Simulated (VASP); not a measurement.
# ZrSi7O16 (a cell with a defect) in VASP: electric field gradients with r2SCAN

Aim: the electric field gradients of ZrSi7O16 (a cell with a defect) with r2SCAN.

All numbers are computed with VASP 6.6.1; they aren't measurements. Logs are shortened: lines on timing, memory, paths and dates and some standing lists are left out, and cuts for length are marked.

### 1 The cell of the first run

The cell holds a defect, 24 atoms: a = 8.544 Å, b = 8.544 Å, c = 7.061 Å, α = 65.60°, β = 65.60°, γ = 48.81°.

### 2 Electric field gradients, r2SCAN

POSCAR

```
ZrSi7O16
1.0
    0.0000000000      4.9926472100      6.9339264200
    4.9926472100      0.0000000000      6.9339264200
    4.9926472100      4.9926472100      0.0000000000
Zr Si O
1 7 16
Direct
    0.2500000000      0.2500000000      0.4486322163
    0.7500000000      0.7500000000      0.9294169524
    0.0456985875      0.7193877588      0.0949602296
    0.5862161371      0.1690090607      0.6460013657
    0.4543014125      0.7806122412      0.3600465759
    0.9137838629      0.3309909393      0.9012265636
    0.0021615012      0.0014205480      0.3099510467
    0.4978384988      0.4985794520      0.8135330959
    0.0742498046      0.1974693546      0.7136819399
    0.6234120559      0.6812466815      0.1509343378
    0.4967064013      0.3078071331      0.8160507727
    0.9481368702      0.8905402773      0.2311081027
    0.4257501954      0.3025306454      0.4854010991
    0.8765879441      0.8187533185      0.9555930753
    0.2308628858      0.8266421327      0.3801047912
    0.6767319377      0.3985303324      0.9397700597
    0.0032935987      0.1921928669      0.1205643071
    0.5518631298      0.6094597227      0.5697852502
    0.4238523039     -0.0037548935      0.3330648997
    0.9122870796      0.5423971676      0.8198423110
    0.2691371142      0.6733578673      0.9376098096
    0.8232680623      0.1014696676      0.5150323297
    0.0761476961      0.5037548935      0.2531623100
    0.5877129204      0.9576028324      0.7745265582
```

INCAR.step1

```
  ALGO = Normal
  EDIFF = 1E-4
  ENCUT = 520
  GGA = PE
  ISMEAR = -1
  LASPH = True
  LCHARG = False
  LREAL = Auto
  LWAVE = True
  NBANDS = 86
  NELM = 100
  PREC = Accurate
  SIGMA = 0.01
```

INCAR.step2

```
  ALGO = Normal
  EDIFF = 1E-8
  ENCUT = 520
  ISIF = 2
  ISMEAR = -1
  ISTART = 1
  LASPH = True
  LCHARG = False
  LEFG = True
  LMIXTAU = True
  LREAL = Auto
  LWAVE = False
  METAGGA = R2SCAN
  NBANDS = 86
  NELM = 100
  PREC = Accurate
  SIGMA = 0.01
```

KPOINTS

```
k-points
0
Gamma
  3 3 3
```

Potentials or basis: VASP PAW PBE potentials, release 64 (Zr_sv, Si, O).

Run with:

```console
> cat potpaw_PBE.64/Zr_sv/POTCAR potpaw_PBE.64/Si/POTCAR potpaw_PBE.64/O/POTCAR > POTCAR
> cp INCAR.step1 INCAR
> mpirun -np 1 vasp_std > vasp.out
> cp INCAR.step2 INCAR
> mpirun -np 1 vasp_std > vasp.out
```

OUTCAR:

```text
EDIFF = 1E-8
   ENCUT = 520
   ISIF = 2
   ISMEAR = -1
   ISTART = 1
   LASPH = True
   LREAL = Auto
   METAGGA = R2SCAN
   NELM = 100
   PREC = Accurate

 ion  position               nearest neighbor table
   1  0.250  0.250  0.449-  19 1.95  23 1.95   9 1.96  13 1.96   4 3.25   6 3.25   5 3.39   3 3.39

   2  0.750  0.750  0.929-  10 1.63  14 1.63  20 1.64  24 1.64   6 2.93   4 2.93   5 3.02   3 3.02

   3  0.046  0.719  0.095-  23 1.62  14 1.63  12 1.63  21 1.63   2 3.02   8 3.10   7 3.10   1 3.39
[... 13 lines left out ...]
  11  0.497  0.308  0.816-   8 1.63   4 1.63
  12  0.948  0.891  0.231-   7 1.63   3 1.63
  13  0.426  0.303  0.485-   4 1.62   1 1.96
  14  0.877  0.819  0.956-   2 1.63   3 1.63
[... 8 lines left out ...]
  23  0.076  0.504  0.253-   3 1.62   1 1.95
  24  0.588  0.958  0.775-   2 1.64   4 1.65

  LATTYP: Found a body centered tetragonal cell.
 ALAT       =     7.0606693965
 C/A-ratio  =     1.9640988781

  Lattice vectors:

 A1 = (  -4.9926472100,   0.0000000000,   6.9339264200)
 A2 = (   4.9926472100,   0.0000000000,   6.9339264200)
 A3 = (   0.0000000000,   4.9926472100,  -6.9339264200)

Analysis of symmetry for initial positions (statically):
=====================================================================
 Subroutine PRICEL returns:
 Original cell was already a primitive cell.

 Routine SETGRP: Setting up the symmetry group for a
 body centered tetragonal supercell.

 Subroutine GETGRP returns: Found  2 space group operations
 (whereof  1 operations were pure point group operations)
 out of a pool of 16 trial point group operations.

The static configuration has the point symmetry C_1 .
 The point group associated with its full space group is C_2 .

Analysis of symmetry for dynamics (positions and initial velocities):
=====================================================================
 Subroutine PRICEL returns:
 Original cell was already a primitive cell.

 Routine SETGRP: Setting up the symmetry group for a
 body centered tetragonal supercell.

 Subroutine GETGRP returns: Found  2 space group operations
 (whereof  1 operations were pure point group operations)
 out of a pool of 16 trial point group operations.

The dynamic configuration has the point symmetry C_1 .
 The point group associated with its full space group is C_2 .

 Subroutine INISYM returns: Found  2 space group operations
 (whereof  1 operations are pure point group operations),
 and found     1 'primitive' translations

----------------------------------------------------------------------------------------

                                     Primitive cell

  volume of cell :     345.6774

  direct lattice vectors                    reciprocal lattice vectors
     0.000000000  4.992647210  6.933926420    -0.100147272  0.100147272  0.072109216
     4.992647210  0.000000000  6.933926420     0.100147272 -0.100147272  0.072109216
     4.992647210  4.992647210  0.000000000     0.100147272  0.100147272 -0.072109216

  length of vectors
     8.544346772  8.544346772  7.060669397     0.158929832  0.158929832  0.158929832

  position of ions in fractional coordinates (direct lattice)
     0.250000000  0.250000000  0.448632216
     0.750000000  0.750000000  0.929416952
     0.045698587  0.719387759  0.094960230
     0.586216137  0.169009061  0.646001366
     0.454301413  0.780612241  0.360046576
     0.913783863  0.330990939  0.901226564
[... 16 lines left out ...]
     0.076147696  0.503754894  0.253162310
     0.587712920  0.957602832  0.774526558

  ion indices of the primitive-cell ions
   primitive index   ion index
                 1           1
                 2           2
                 3           3
                 4           4
                 5           5
[... 75 lines left out ...]
   NELM   =    100;   NELMIN=  2; NELMDL=  0     # of ELM steps
   EDIFF  = 0.1E-07   stopping-criterion for ELM
   LREAL  =      T    real-space projection
   EDIFFG = 0.1E-06   stopping-criterion for IOM
   NSW    =      0    number of steps for IOM
   IBRION =     -1    ionic relax: 0-MD 1-quasi-New 2-CG
   NFREE  =      0    steps in history (QN), initial steepest desc. (CG)
   ISIF   =      2    stress and relaxation
   ISYM   =      2    0-nonsym 1-usesym 2-fastsym
   POTIM  = 0.5000    time-step for ionic-motion
   TEBEG  =    0.0;   TEEND  =   0.0 temperature during run
   PSTRESS=    0.0 pullay stress
   NELECT =     136.0000    total number of electrons
   NUPDOWN=      -1.0000    fix difference up-down
   EMIN   =  10.00;   EMAX   =-10.00  energy-range for DOS
   EFERMI =   0.00;   METHOD = LEGACY
   ISMEAR =    -1;   SIGMA  =   0.01  broadening in eV -4-tet -1-fermi 0-gaus
   EFERMI_NEDOS =   21; number of points for ismear=-14 and -15
   IALGO  =     38    algorithm
   IMIX   =      4    mixing-type and parameters
     AMIX     =   0.40;   BMIX     =  1.00
     AMIX_MAG =   1.60;   BMIX_MAG =  1.00
  volume/ion in A,a.u.               =      14.40        97.20
  Fermi-wavevector in a.u.,A,eV,Ry     =   1.199584  2.266886 19.578821  1.439003
  Thomas-Fermi vector in A             =   2.335443
   LORBIT       =      0    0 simple, 1 ext, 2 COOP (PROOUT), +10 PAW based schemes
   METAGGA = R2SCAN    functional components
   LHFCALC =     F    Hartree Fock is set to
   AEXX    =    0.0000 exact exchange contribution
   IVDW    =     0    specifies the selected vdW correction
   LEPSILON=     F    determine dielectric tensor
   LRPA    =     F    only Hartree local field effects (RPA)
 non-spin polarized calculation
  energy-cutoff  :      520.00
  volume of cell :      345.68
 maximum number of plane-waves:      9334
   NGX = 31   NGY = 31   NGZ = 27

 number of electron     136.0000006 magnetization

 Free energy of the ion-electron system (eV)
  ---------------------------------------------------
  ext. energy  EPLUGINS =         0.00000000
  ---------------------------------------------------
  free energy    TOTEN  =      -253.00726866 eV

  energy without entropy =     -253.00726866  energy(sigma->0) =     -253.00726866

 E-fermi :   0.1646     XC(G=0):  -9.1351

 val. band max:       -0.0763626717   @ k =   0.0000   0.0000   0.0000
 cond. band min:       6.1134239569   @ k =   0.0000   0.0000   0.0000
 fundamental gap:      6.1897866286
 Fermi energy:         0.1645898528

 k-point     1 :       0.0000    0.0000    0.0000
  band No.  band energies     occupation
      1     -48.2090      2.00000
      2     -25.9622      2.00000
      3     -25.9171      2.00000
      4     -25.9164      2.00000
      5     -20.2367      2.00000
      6     -19.4722      2.00000
[... 819 lines left out ...]
     79       9.9163      0.00000
     80      10.1444      0.00000
 [bands above 80 left out]

------------------------ aborting loop because EDIFF is reached ----------------------------------------

  FORCE on cell =-STRESS in cart. coord.  units (eV):
  Direction    XX          YY          ZZ          XY          YZ          ZX
  --------------------------------------------------------------------------------------
  -------------------------------------------------------------------------------------
  Total       -3.3610400     -3.3610400     -4.0115004     -0.2844057     -0.6671715      0.6671711
  in kB      -15.5780568    -15.5780568    -18.5928704     -1.3181896     -3.0922676      3.0922659
  external PRESSURE =     -16.5829947 kB  Pullay stress =       0.0000000 kB

 VOLUME and BASIS-vectors are now :
 -----------------------------------------------------------------------------
  energy-cutoff  :      520.00
  volume of cell :      345.68
      direct lattice vectors                 reciprocal lattice vectors
     0.000000000  4.992647210  6.933926420    -0.100147272  0.100147272  0.072109216
     4.992647210  0.000000000  6.933926420     0.100147272 -0.100147272  0.072109216
     4.992647210  4.992647210  0.000000000     0.100147272  0.100147272 -0.072109216

 POSITION                                       TOTAL-FORCE (eV/Angst)
 -----------------------------------------------------------------------------------
      3.48802      3.48802      3.46696        -0.017900     -0.017900     -0.000000
      8.38474      8.38474     10.40089        -0.054903     -0.054903     -0.000000
      4.06575      0.70226      5.30505         0.058941     -0.089500      0.014219
      4.06906      6.15203      5.23668         0.048046     -0.037571     -0.013688
      5.69491      4.06575      8.56280        -0.089500      0.058941     -0.014219
      6.15203      9.06171      8.63118        -0.037571      0.048046      0.013688
[... 16 lines left out ...]
      3.77902      1.64413      4.02100         0.051321     -0.177406      0.342830
      8.64791      6.80118     10.71511         0.033483      0.264065      0.302101
 -----------------------------------------------------------------------------------
    total drift:                               -0.002767     -0.002618      0.000018

  FREE ENERGIE OF THE ION-ELECTRON SYSTEM (eV)
  ---------------------------------------------------
  free  energy   TOTEN  =      -253.0072686589 eV

  energy  without entropy=     -253.0072686589  energy(sigma->0) =     -253.00726866

 Electric field gradients (V/A^2)
---------------------------------------------------------------------
 ion       V_xx      V_yy      V_zz      V_xy      V_xz      V_yz
---------------------------------------------------------------------
   1      15.795    15.795   -31.590    12.137   -20.251    20.251
   2       2.190     2.189    -4.379     2.257    -5.677     5.677
   3       3.967     0.483    -4.449    -1.070    -4.139    -0.196
   4      -1.209    -5.839     7.048    -0.946    -0.752    -3.573
   5       0.483     3.967    -4.450    -1.071     0.195     4.139
   6      -5.839    -1.210     7.049    -0.946     3.573     0.752
[... 16 lines left out ...]
  23     -24.071     3.780    20.292    -9.459     9.492   -33.356
  24     -48.331    32.676    15.656   -21.871    21.959   -43.948
---------------------------------------------------------------------

 Electric field gradients after diagonalization (V/A^2)
 (convention: |V_zz| > |V_xx| > |V_yy|)
----------------------------------------------------------------------
 ion       V_xx      V_yy      V_zz     asymmetry (V_yy - V_xx)/ V_zz
----------------------------------------------------------------------
   1      27.932    19.662   -47.593       0.174
   2       6.090     4.446   -10.536       0.156
   3       5.819     0.377    -6.196       0.878
   4      -6.975    -1.024     7.999       0.744
   5       5.820     0.376    -6.196       0.879
   6      -6.975    -1.024     7.999       0.744
[... 16 lines left out ...]
  23     -27.026   -21.802    48.828       0.107
  24     -56.192   -20.363    76.554       0.468
----------------------------------------------------------------------

           NMR quadrupolar parameters

 Cq : quadrupolar parameter    Cq=e*Q*V_zz/h
 eta: asymmetry parameters     (V_yy - V_xx)/ V_zz
 Q  : nuclear electric quadrupole moment in mb (millibarn)
----------------------------------------------------------------------
 ion       Cq(MHz)       eta       Q (mb)
----------------------------------------------------------------------
   1      -0.115       0.174       1.000
   2      -0.025       0.156       1.000
   3      -0.015       0.878       1.000
   4       0.019       0.744       1.000
   5      -0.015       0.879       1.000
   6       0.019       0.744       1.000
[... 16 lines left out ...]
  23       0.118       0.107       1.000
  24       0.185       0.468       1.000
----------------------------------------------------------------------
```

Wall time 24 min (1 thread of AMD EPYC 9R45 (Zen 5), shared host); peak memory 0.63 GiB.

Results:

| Property | Result |
| --- | --- |
| Free energy | -253.0073 eV |
| Pressure | -1.7 GPa |
| Largest force | 0.403 eV/Å |
| Band gap on the k mesh | 6.19 eV |
| Largest electric field gradient by atom | Zr -47.6; Si -10.5, -6.2, +8.0, +5.0 (each value once); O +44.7, +84.6, +85.0, +89.6, +90.0, +89.2, +48.8, +76.6 (each value once) V/Å² |

Forces on the atoms (eV/Å):
```
Zr  -0.018 -0.018  0.000
Si  -0.055 -0.055  0.000
Si   0.059 -0.089  0.014
Si   0.048 -0.038 -0.014
Si  -0.089  0.059 -0.014
Si  -0.038  0.048  0.014
Si   0.063  0.054 -0.010
Si   0.054  0.063  0.010
O    0.377  0.020 -0.016
O    0.204 -0.072  0.259
O   -0.168 -0.112  0.264
O   -0.161  0.122  0.196
O    0.020  0.377  0.016
O   -0.072  0.204 -0.259
O    0.055 -0.137  0.261
O   -0.190 -0.135  0.201
O   -0.112 -0.168 -0.264
O    0.122 -0.161 -0.196
O   -0.177  0.051 -0.343
O    0.264  0.033 -0.302
O   -0.137  0.055 -0.261
O   -0.135 -0.190 -0.201
O    0.051 -0.177  0.343
O    0.033  0.264  0.302
```

Levels at points of the mesh, in eV from the valence-band top:
```csv
k point,band 66,band 67,band 68,band 69,band 70,band 71
"(0.00, 0.00, 0.00)",-0.24,-0.20,0.00,6.19,6.61,6.67
```

Electric field gradients, principal values (V/Å²):
```csv
atom,least,middle,greatest (by size)
1 Zr,19.662,27.932,-47.593
2 Si,4.446,6.090,-10.536
3 Si,0.377,5.819,-6.196
4 Si,-1.024,-6.975,7.999
5 Si,0.376,5.820,-6.196
6 Si,-1.024,-6.975,7.999
7 Si,-1.574,-3.462,5.036
8 Si,-1.574,-3.462,5.035
9 O,-19.062,-25.603,44.666
10 O,-32.919,-51.669,84.588
11 O,-26.577,-58.411,84.988
12 O,-37.142,-52.423,89.564
13 O,-19.065,-25.602,44.667
14 O,-32.923,-51.671,84.594
15 O,-36.075,-53.945,90.021
16 O,-33.294,-55.870,89.164
17 O,-26.571,-58.412,84.983
18 O,-37.141,-52.417,89.558
19 O,-21.805,-27.026,48.830
20 O,-20.368,-56.188,76.557
21 O,-36.074,-53.946,90.019
22 O,-33.287,-55.875,89.162
23 O,-21.802,-27.026,48.828
24 O,-20.363,-56.192,76.554
```

Caveat: without QUAD_EFG the Cq values of the log hold for a quadrupole moment of 1 mb, not for the nuclei; the PAW data sets were made with another functional, which shifts forces and pressure a little.
